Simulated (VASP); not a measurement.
# HfZr4C3 (I-43m) in VASP: single point with PBE

Aim: the single point of HfZr4C3 with PBE.

Everything below comes from runs of VASP 6.6.1. Logs are shortened: lines on timing, memory, paths and dates and some standing lists are left out, and cuts for length are marked.

## 1. The cell of the first run

The typed cell holds 8 atoms: a = 5.356 Å, b = 5.356 Å, c = 5.356 Å, α = 109.47°, β = 109.47°, γ = 109.47°.

The cell was generated, and may not be a known phase.

## 2. Single point, PBE

File INCAR:

```
SYSTEM = HfZr4C3
PREC     = Accurate       ! precision mode
ENCUT    = 600            ! plane-wave cutoff, eV
EDIFF    = 1E-6           ! SCF threshold, eV
ISMEAR   = 0              ! smearing method
SIGMA    = 0.2            ! smearing width, eV
LREAL    = .FALSE.        ! projectors in reciprocal space
LASPH    = .TRUE.         ! aspherical terms in the spheres
NELM     = 120            ! most SCF steps
ALGO     = Normal         ! electronic algorithm
ISIF     = 2              ! what is computed and relaxed
LWAVE    = .FALSE.        ! write WAVECAR
LCHARG   = .FALSE.        ! write CHGCAR
GGA      = PE             ! functional
NBANDS   = 45             ! bands
GGA_COMPAT= .FALSE.
```

File KPOINTS:

```
Automatic mesh
0
G
  4 4 4
  0 0 0
```

File POSCAR:

```
HfZr4C3
1.0
   -3.0921581557      3.0921581557      3.0921581557
    3.0921581557     -3.0921581557      3.0921581557
    3.0921581557      3.0921581557     -3.0921581557
Zr Hf C
4 1 3
Direct
    0.4995048692      0.4995048692      0.4995048692
    0.0000000000      0.0000000000      0.5004951308
    0.0000000000      0.5004951308      0.0000000000
    0.5004951308      0.0000000000      0.0000000000
    0.0000000000      0.0000000000      0.0000000000
    0.0000000000      0.5000000000      0.5000000000
    0.5000000000      0.0000000000      0.5000000000
    0.5000000000      0.5000000000      0.0000000000
```

Potentials or basis: VASP PAW PBE potentials, release 64 (Zr_sv, Hf_pv, C).

Command:

```sh
> cat potpaw_PBE.64/Zr_sv/POTCAR potpaw_PBE.64/Hf_pv/POTCAR potpaw_PBE.64/C/POTCAR > POTCAR
> mpirun -np 1 vasp_std > vasp.out
```

OUTCAR:

```text
SYSTEM = HfZr4C3
   PREC = Accurate
   ENCUT = 600
   EDIFF = 1E-6
   ISMEAR = 0
   LREAL = .FALSE.
   LASPH = .TRUE.
   NELM = 120
   ISIF = 2
   GGA = PE

 ion  position               nearest neighbor table
   1  0.500  0.500  0.500-   5 2.68   6 2.68   7 2.68   8 2.68   6 2.68   7 2.68   8 2.68   5 2.68
                             3 3.09   4 3.09   4 3.09   3 3.09   2 3.09   2 3.09
   2  0.000  0.000  0.500-   5 2.68   8 2.68   6 2.68   7 2.68   7 2.68   6 2.68   8 2.68   5 2.68
                             4 3.09   3 3.09   1 3.09   4 3.09   1 3.09   3 3.09
   3  0.000  0.500  0.000-   5 2.68   6 2.68   8 2.68   7 2.68   6 2.68   7 2.68   8 2.68   5 2.68
                             2 3.09   4 3.09   1 3.09   4 3.09   1 3.09   2 3.09
   4  0.500  0.000  0.000-   5 2.68   7 2.68   8 2.68   6 2.68   7 2.68   6 2.68   8 2.68   5 2.68
                             1 3.09   1 3.09   2 3.09   3 3.09   3 3.09   2 3.09
   5  0.000  0.000  0.000-   1 2.68   2 2.68   3 2.68   4 2.68   3 2.68   2 2.68   4 2.68   1 2.68

   6  0.000  0.500  0.500-   1 2.68   2 2.68   3 2.68   4 2.68   3 2.68   2 2.68   4 2.68   1 2.68

   7  0.500  0.000  0.500-   1 2.68   2 2.68   4 2.68   3 2.68   4 2.68   1 2.68   2 2.68   3 2.68

   8  0.500  0.500  0.000-   1 2.68   3 2.68   4 2.68   2 2.68   1 2.68   4 2.68   3 2.68   2 2.68

  LATTYP: Found a body centered cubic cell.
 ALAT       =     6.1843163114

  Lattice vectors:

 A1 = (  -3.0921581557,   3.0921581557,   3.0921581557)
 A2 = (   3.0921581557,  -3.0921581557,   3.0921581557)
 A3 = (   3.0921581557,   3.0921581557,  -3.0921581557)

Analysis of symmetry for initial positions (statically):
=====================================================================
 Subroutine PRICEL returns:
 Original cell was already a primitive cell.

 Routine SETGRP: Setting up the symmetry group for a
 body centered cubic supercell.

 Subroutine GETGRP returns: Found 24 space group operations
 (whereof 24 operations were pure point group operations)
 out of a pool of 48 trial point group operations.

The static configuration has the point symmetry T_d .

Analysis of symmetry for dynamics (positions and initial velocities):
=====================================================================
 Subroutine PRICEL returns:
 Original cell was already a primitive cell.

 Routine SETGRP: Setting up the symmetry group for a
 body centered cubic supercell.

 Subroutine GETGRP returns: Found 24 space group operations
 (whereof 24 operations were pure point group operations)
 out of a pool of 48 trial point group operations.

The dynamic configuration has the point symmetry T_d .

 Subroutine INISYM returns: Found 24 space group operations
 (whereof 24 operations are pure point group operations),
 and found     1 'primitive' translations

----------------------------------------------------------------------------------------

                                     Primitive cell

  volume of cell :     118.2620

  direct lattice vectors                    reciprocal lattice vectors
    -3.092158156  3.092158156  3.092158156     0.000000000  0.161699362  0.161699362
     3.092158156 -3.092158156  3.092158156     0.161699362  0.000000000  0.161699362
     3.092158156  3.092158156 -3.092158156     0.161699362  0.161699362  0.000000000

  length of vectors
     5.355775031  5.355775031  5.355775031     0.228677430  0.228677430  0.228677430

  position of ions in fractional coordinates (direct lattice)
     0.499504869  0.499504869  0.499504869
     0.000000000  0.000000000  0.500495131
     0.000000000  0.500495131  0.000000000
     0.500495131  0.000000000  0.000000000
     0.000000000  0.000000000  0.000000000
     0.000000000  0.500000000  0.500000000
     0.500000000  0.000000000  0.500000000
     0.500000000  0.500000000  0.000000000

  ion indices of the primitive-cell ions
   primitive index   ion index
                 1           1
                 2           2
                 3           3
                 4           4
                 5           5
                 6           6
                 7           7
                 8           8

----------------------------------------------------------------------------------------

 KPOINTS: Automatic mesh

Automatic generation of k-mesh.
 Grid dimensions read from file:
 generate k-points for:    4    4    4

 Generating k-lattice:

  Cartesian coordinates                     Fractional coordinates (reciprocal lattice)
     0.000000000  0.040424840  0.040424840     0.250000000  0.000000000  0.000000000
     0.040424840  0.000000000  0.040424840     0.000000000  0.250000000  0.000000000
     0.040424840  0.040424840  0.000000000     0.000000000  0.000000000  0.250000000

  Length of vectors
     0.057169358  0.057169358  0.057169358

  Shift w.r.t. Gamma in fractional coordinates (k-lattice)
     0.000000000  0.000000000  0.000000000

 Subroutine IBZKPT returns following result:
 ===========================================

 Found      8 irreducible k-points:

 Following reciprocal coordinates:
            Coordinates               Weight
  0.000000  0.000000  0.000000      1.000000
  0.250000  0.000000  0.000000     12.000000
  0.500000  0.000000  0.000000      6.000000
  0.250000  0.250000  0.000000     24.000000
  0.250000  0.250000  0.250000      2.000000
 -0.250000  0.250000  0.250000      6.000000
  0.500000  0.500000  0.250000     12.000000
  0.500000  0.500000  0.500000      1.000000
   k-points           NKPTS =      8   k-points in BZ     NKDIM =      8   number of bands    NBANDS=     45
   number of dos      NEDOS =    301   number of ions     NIONS =      8
   total plane-waves  NPLWV = 110592
   dimension x,y,z NGX =    48 NGY =   48 NGZ =   48
   dimension x,y,z NGXF=    96 NGYF=   96 NGZF=   96
   ions per type =               4   1   3
   NGX,Y,Z   is equivalent  to a cutoff of  14.90, 14.90, 14.90 a.u.
   NGXF,Y,Z  is equivalent  to a cutoff of  29.80, 29.80, 29.80 a.u.
 SYSTEM =  HfZr4C3
   PREC   = accura    normal or accurate (medium, high low for compatibility)
   ISTART =      0    job   : 0-new  1-cont  2-samecut
   ICHARG =      2    charge: 1-file 2-atom 10-const
   ISPIN  =      1    spin polarized calculation?
   LNONCOLLINEAR =      F non collinear calculations
   LSORBIT =      F    spin-orbit coupling
   LASPH  =      T    aspherical Exc in radial PAW
   ENCUT  =  600.0 eV  44.10 Ry    6.64 a.u.  10.70 10.70 10.70*2*pi/ulx,y,z
   NELM   =    120;   NELMIN=  2; NELMDL= -5     # of ELM steps
   EDIFF  = 0.1E-05   stopping-criterion for ELM
   LREAL  =      F    real-space projection
   EDIFFG = 0.1E-04   stopping-criterion for IOM
   NSW    =      0    number of steps for IOM
   IBRION =     -1    ionic relax: 0-MD 1-quasi-New 2-CG
   NFREE  =      0    steps in history (QN), initial steepest desc. (CG)
   ISIF   =      2    stress and relaxation
   ISYM   =      2    0-nonsym 1-usesym 2-fastsym
   POTIM  = 0.5000    time-step for ionic-motion
   TEBEG  =    0.0;   TEEND  =   0.0 temperature during run
   PSTRESS=    0.0 pullay stress
   NELECT =      70.0000    total number of electrons
   NUPDOWN=      -1.0000    fix difference up-down
   EMIN   =  10.00;   EMAX   =-10.00  energy-range for DOS
   EFERMI =   0.00;   METHOD = LEGACY
   ISMEAR =     0;   SIGMA  =   0.20  broadening in eV -4-tet -1-fermi 0-gaus
   EFERMI_NEDOS =   21; number of points for ismear=-14 and -15
   IALGO  =     38    algorithm
   IMIX   =      4    mixing-type and parameters
     AMIX     =   0.40;   BMIX     =  1.00
     AMIX_MAG =   1.60;   BMIX_MAG =  1.00
  volume/ion in A,a.u.               =      14.78        99.76
  Fermi-wavevector in a.u.,A,eV,Ry     =   1.374546  2.597515 25.706515  1.889376
  Thomas-Fermi vector in A             =   2.499962
   LORBIT       =      0    0 simple, 1 ext, 2 COOP (PROOUT), +10 PAW based schemes
   GGA     = PE    functional components
   LHFCALC =     F    Hartree Fock is set to
   AEXX    =    0.0000 exact exchange contribution
   IVDW    =     0    specifies the selected vdW correction
   LEPSILON=     F    determine dielectric tensor
   LRPA    =     F    only Hartree local field effects (RPA)
 non-spin polarized calculation
 Gauss-broadening in eV      SIGMA  =   0.20
  energy-cutoff  :      600.00
  volume of cell :      118.26
 maximum number of plane-waves:      3997
 NGX is ok and might be reduce to    48

 number of electron      70.0000000 magnetization

 Free energy of the ion-electron system (eV)
  ---------------------------------------------------
  ext. energy  EPLUGINS =         0.00000000
  ---------------------------------------------------
  free energy    TOTEN  =       -66.23806112 eV

  energy without entropy =      -66.09623586  energy(sigma->0) =      -66.16714849

 E-fermi :   9.0857     XC(G=0): -12.0430

 val. band max:        9.0816322983   @ k =   0.2500   0.0000   0.0000
 cond. band min:       9.1116177884   @ k =  -0.2500   0.2500   0.2500
 fundamental gap:      0.0299854901
 Fermi energy:         9.0856694885

 k-point     1 :       0.0000    0.0000    0.0000
  band No.  band energies     occupation
      1     -39.3202      2.00000
      2     -39.1733      2.00000
      3     -39.1733      2.00000
      4     -39.1733      2.00000
      5     -20.8716      2.00000
      6     -20.8716      2.00000
[... 37 lines left out ...]
     44      11.5802      0.00000
     45      11.5802      0.00000

 k-point     2 :       0.2500    0.0000    0.0000
  band No.  band energies     occupation
      1     -39.2999      2.00000
      2     -39.1960      2.00000
      3     -39.1745      2.00000
      4     -39.1738      2.00000
      5     -20.8657      2.00000
      6     -20.7804      2.00000
[... 280 lines left out ...]
 k-point     8 :       0.5000    0.5000    0.5000
  band No.  band energies     occupation
      1     -39.2508      2.00000
      2     -39.2508      2.00000
      3     -39.2508      2.00000
      4     -39.1011      2.00000
      5     -20.5003      2.00000
      6     -20.5003      2.00000
[... 37 lines left out ...]
     44      13.2581      0.00000
     45      14.0942      0.00000

------------------------ aborting loop because EDIFF is reached ----------------------------------------

  FORCE on cell =-STRESS in cart. coord.  units (eV):
  Direction    XX          YY          ZZ          XY          YZ          ZX
  --------------------------------------------------------------------------------------
  -------------------------------------------------------------------------------------
  Total       -0.0616400     -0.0616400     -0.0616400     -0.0000000      0.0000000     -0.0000000
  in kB       -0.8350801     -0.8350801     -0.8350801     -0.0000000      0.0000000     -0.0000000
  external PRESSURE =      -0.8350801 kB  Pullay stress =       0.0000000 kB

 VOLUME and BASIS-vectors are now :
 -----------------------------------------------------------------------------
  energy-cutoff  :      600.00
  volume of cell :      118.26
      direct lattice vectors                 reciprocal lattice vectors
    -3.092158156  3.092158156  3.092158156     0.000000000  0.161699362  0.161699362
     3.092158156 -3.092158156  3.092158156     0.161699362  0.000000000  0.161699362
     3.092158156  3.092158156 -3.092158156     0.161699362  0.161699362  0.000000000

 POSITION                                       TOTAL-FORCE (eV/Angst)
 -----------------------------------------------------------------------------------
      1.54455      1.54455      1.54455         0.021757      0.021757      0.021757
      1.54761      1.54761     -1.54761        -0.021757     -0.021757      0.021757
      1.54761     -1.54761      1.54761        -0.021757      0.021757     -0.021757
     -1.54761      1.54761      1.54761         0.021757     -0.021757     -0.021757
      0.00000      0.00000      0.00000        -0.000000     -0.000000      0.000000
      3.09216      0.00000      0.00000        -0.000000      0.000000      0.000000
      0.00000      3.09216      0.00000        -0.000000     -0.000000      0.000000
      0.00000      0.00000      3.09216        -0.000000     -0.000000      0.000000
 -----------------------------------------------------------------------------------
    total drift:                               -0.000000     -0.000000     -0.000000

  FREE ENERGIE OF THE ION-ELECTRON SYSTEM (eV)
  ---------------------------------------------------
  free  energy   TOTEN  =       -66.2380611207 eV

  energy  without entropy=      -66.0962358553  energy(sigma->0) =      -66.16714849
```

It took 72 s on 1 thread of Intel Xeon (Emerald Rapids), shared host; peak memory 0.34 GiB.

What came out:

```yaml
Free_energy: -66.2381 eV
Pressure: -0.1 GPa
Largest_force: 0.038 eV/Å
Band_gap_on_the_k_mesh: zero (bands 35 and 36 overlap by 1.23 eV)
```

Forces in eV/Å, atoms in the order of the input:
```
Zr   0.022  0.022  0.022
Zr  -0.022 -0.022  0.022
Zr  -0.022  0.022 -0.022
Zr   0.022 -0.022 -0.022
Hf   0.000  0.000  0.000
C    0.000  0.000  0.000
C    0.000  0.000  0.000
C    0.000  0.000  0.000
```

Levels at points of the mesh, in eV from the Fermi level:
| k point | band 30 | band 31 | band 32 | band 33 | band 34 | band 35 | band 36 | band 37 | band 38 | band 39 |
| --- | --- | --- | --- | --- | --- | --- | --- | --- | --- | --- |
| (0.00, 0.00, 0.00) | -2.12 | -2.12 | -1.19 | -1.19 | -1.19 | 0.87 | 0.87 | 0.87 | 1.24 | 1.24 |
| (0.50, 0.00, 0.00) | -1.42 | -1.33 | -0.68 | -0.60 | -0.31 | -0.28 | 0.51 | 1.33 | 1.36 | 1.76 |
| (0.50, 0.50, 0.50) | -0.95 | -0.95 | -0.58 | -0.58 | -0.58 | 1.06 | 1.43 | 1.43 | 1.43 | 1.78 |

Caveat: spin-orbit coupling is left out, which moves the levels of the heavy elements.

The gap in the log of VASP goes by the Fermi energy; the results here count the filled bands.